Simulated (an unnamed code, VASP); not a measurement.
**KAgF2: VASP beside the unnamed code**

```
CELL_PARAMETERS angstrom
1.86142 1.07469 5.84417
-1.86142 1.07469 5.84417
0.00000 -2.14938 5.84417
ATOMIC_POSITIONS crystal
K 0.00000 0.00000 0.00000
Ag 0.50000 0.50000 0.50000
F 0.24382 0.24382 0.24382
F 0.75618 0.75618 0.75618
```

Alike in both runs: task single point; functional r2SCAN; k mesh 6 × 6 × 6; no spin polarisation.

|  | VASP | unnamed code |
| --- | --- | --- |
| version | VASP 6.6.1 | unnamed code |
| potentials or method | VASP PAW PBE potentials, release 64 (K_sv, Ag, F) | plane waves, PAW |
| plane-wave cutoff (eV) | 660 | 500 |
| occupations | gaussian, width 0.01 eV | fixed |
| valence electrons in the cell | 34 | 42 |

```tsv
	VASP	unnamed code	unnamed code less VASP
gap on the k mesh at the Fermi level (eV)	2.19	2.25	+0.065
pressure (GPa)	-2.7	-2.6	+0.12
traceless stress, the component that is largest in VASP (GPa)	0.19	0.19	+0.003
rms of the force components (eV/Å)	0.016	0.013	-0.0025
```

VASP's potentials were made for PBE, not for r2SCAN. Atom by atom the forces differ by 0.002 eV/Å (rms over components). VASP's potentials hold 34 valence electrons a cell and the unnamed code's 42, so a difference there can come from the potentials and not from the codes.

Time and hardware:

- unnamed code: 4.2 s of wall time on 2 threads of an Arm Neoverse V2, started by `dft run input.yaml --threads 2 --pin off --max-ram 2764MiB --backend cpu --events-out ev --progress --plain --runs-dir out`.

Each run was timed once on a host shared with other jobs, which can slow it. A run may also have computed things that aren't shown. The unnamed code was a development build. These times show the scale of the cost.
